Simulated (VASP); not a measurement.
Set up this calculation in VASP 6.6.1, as the native input.

- Task: single point
- Functional: PBEsol
- Potentials or basis: VASP PAW PBE potentials, release 64 (Re, P)
- Cutoff: 520 eV
- k mesh: 12 × 12 × 6
- Occupations: gaussian, width 0.05 eV
- Spin: no spin polarisation
- Dipole correction: no
- Further INCAR settings: ALGO = Normal; EDIFF = 1e-07; NBANDS = 16

The structure of ReP2 lies in POSCAR:

```
ReP2
1.0
    3.0024195646      0.0000000000      0.0000000000
   -1.5012097823      2.6001716158      0.0000000000
    0.0000000000      0.0000000000      5.0436773064
Re P
1 2
Direct
    0.0000000000      0.0000000000      0.0000000000
    0.3333333333      0.6666666667      0.3328207047
    0.6666666667      0.3333333333      0.6671792953
```

The input as run:

INCAR

```
SYSTEM = ReP2
PREC = Accurate
ENCUT = 520
EDIFF = 1E-7
ISMEAR = 0
SIGMA = 0.05
LREAL = .False.
LASPH = .True.
NELM = 80
ALGO = Normal
ISIF = 2
LWAVE = .False.
LCHARG = .False.
GGA = PS
NBANDS = 16
```

KPOINTS

```
Automatic mesh
0
Gamma
  12 12 6
  0 0 0
```

Potentials or basis: VASP PAW PBE potentials, release 64 (Re, P).

Run with:

```console
$ cat potpaw_PBE.64/Re/POTCAR potpaw_PBE.64/P/POTCAR > POTCAR
$ mpirun -np 1 vasp_std > vasp.out
```

It gave:

* Pressure: 9.1 GPa
* Largest force: 0.094 eV/Å
* Band gap on the k mesh: zero (an odd number of electrons rules out a gap without spin polarisation)

Caveat: the cell stands under pressure; the PAW data sets were made with another functional, which shifts forces and pressure a little; spin-orbit coupling is left out, which moves the levels of the heavy elements; an odd number of electrons without spin polarisation forces a metal; a magnetic or distorted state may lie lower.

Run time: 30 s on 1 thread of Intel Xeon 8481C (shared host), peak memory 0.2 GiB.
